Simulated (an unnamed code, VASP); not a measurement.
# Two plane-wave programs on WC

INCAR

```
SYSTEM = WC
ALGO = Normal
EDIFF = 1E-6
ENCUT = 1300
GGA = PS
GGA_COMPAT = .False.
ISIF = 2
ISMEAR = 0
LASPH = .True.
LCHARG = .False.
LREAL = .False.
LWAVE = .False.
NBANDS = 16
NELM = 120
PREC = Accurate
SIGMA = 0.15
```

File KPOINTS:

```
k-points
0
Gamma
  24 24 24
  0 0 0
```

File POSCAR:

```
WC
1.0
    0.0000000000      2.1726853743      2.1726853743
    2.1944122280      0.0000000000      2.1726853743
    2.1944122280      2.1726853743      0.0000000000
W C
1 1
Direct
    0.0000000000      0.0000000000      0.0000000000
    0.5000000000      0.5000000000      0.5000000000
```

Input for the unnamed code:

```yaml
crystal:
  lattice:
    - [0.0, 2.1726853743, 2.1726853743]
    - [2.194412228, 0.0, 2.1726853743]
    - [2.194412228, 2.1726853743, 0.0]
  atoms:
    - { symbol: W, position: [0.0, 0.0, 0.0] }
    - { symbol: C, position: [0.5, 0.5, 0.5] }
basis:
  ecutwfc: 420
kpoints:
  mp_grid: { grid: [24, 24, 24] }
hamiltonian:
  xc: pbesol
scf:
  occupations: { method: gaussian, width: 0.15 }
output:
  forces: true
  stress: true
  eigenvalues: true
```

Change from the starting cell: strain +0.0100 x Voigt [1, 0, 0, 0, 0, 0], atoms carried along.

Alike in both runs: task single point; functional PBEsol; k mesh 24 × 24 × 24; occupations gaussian, width 0.15 eV; no spin polarisation.

```csv
,VASP,unnamed code
version,VASP 6.6.1,unnamed code
potentials or method,"VASP PAW PBE potentials, release 64 (W_sv, C_h)","scalar-relativistic, plane waves, PAW"
plane-wave cutoff (eV),1300,420
valence electrons in the cell,18,18
```

|  | VASP | unnamed code | unnamed code less VASP |
| --- | --- | --- | --- |
| gap on the k mesh at the Fermi level (eV) | none | none | - |
| pressure (GPa) | -2.7 | -3.7 | -1.00 |
| traceless stress, the component that is largest in VASP (GPa) | -3.90 | -3.86 | +0.033 |

VASP's potentials were made for PBE, not for PBEsol. A gap of «none» marks a metal or a gap that the smearing closes. With one functional, cell and mesh, what is left measures potentials, basis and numerics.

Spin-orbit coupling is off throughout.

Time and hardware:

- unnamed code: 22 s of wall time on 1 thread of an Arm Neoverse V1, started by `dft run input.yaml --threads 1 --pin off --max-ram 2560MiB --backend cpu --events-out ev --progress --plain --runs-dir out`.

Each time is that of a single run on a shared host, so it is rough. A time includes anything else that the run computed. The unnamed code was a development build. These times show the scale of the cost.
